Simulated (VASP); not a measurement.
Here is a VASP 6.6.1 calculation.

The input INCAR:

```
ALGO = Normal
EDIFF = 1E-6
ENCUT = 520
GGA = PE
ISIF = 2
ISMEAR = 0
LASPH = True
LCHARG = False
LREAL = False
LWAVE = False
NBANDS = 24
NELM = 80
PREC = Accurate
SIGMA = 0.15
```

The input KPOINTS:

```
k-points
0
Gamma
  15 15 8
```

File POSCAR:

```
TaN
1.0
    2.9556944426      0.0000000000      0.0000000000
   -1.4778472213      2.5597064731      0.0000000000
    0.0000000000      0.0000000000      5.9142266377
Ta N
2 2
Direct
    0.0000000000      0.0000000000      0.0000000000
    0.0000000000      0.0000000000      0.5000000000
    0.3333333333      0.6666666667      0.2500000000
    0.6666666667      0.3333333333      0.7500000000
```

Potentials or basis: VASP PAW PBE potentials, release 64 (Ta_pv, N).

Command:

```sh
$ cat potpaw_PBE.64/Ta_pv/POTCAR potpaw_PBE.64/N/POTCAR > POTCAR
$ mpirun -np 1 vasp_std > vasp.out
```

**Question.** What does it give for the pressure?

**Answer.** -7.1 GPa.

**Question.** What does it give for the band gap on the k mesh?

**Answer.** Zero (bands 16 and 17 overlap by 0.90 eV).

Stress tensor (GPa, compression positive):
```
-9.12  0.00  0.00
 0.00 -9.12  0.00
 0.00  0.00 -2.95
```

Caveat: the stress differs along the axes, from -9 to -3 GPa; spin-orbit coupling is left out, which moves the levels of the heavy elements.

The PBE single point behind this (4 atoms in its input) took 51 s of wall time on one MPI rank of Intel Xeon 6975P-C (Granite Rapids). The host was shared with other jobs, which can slow a run.
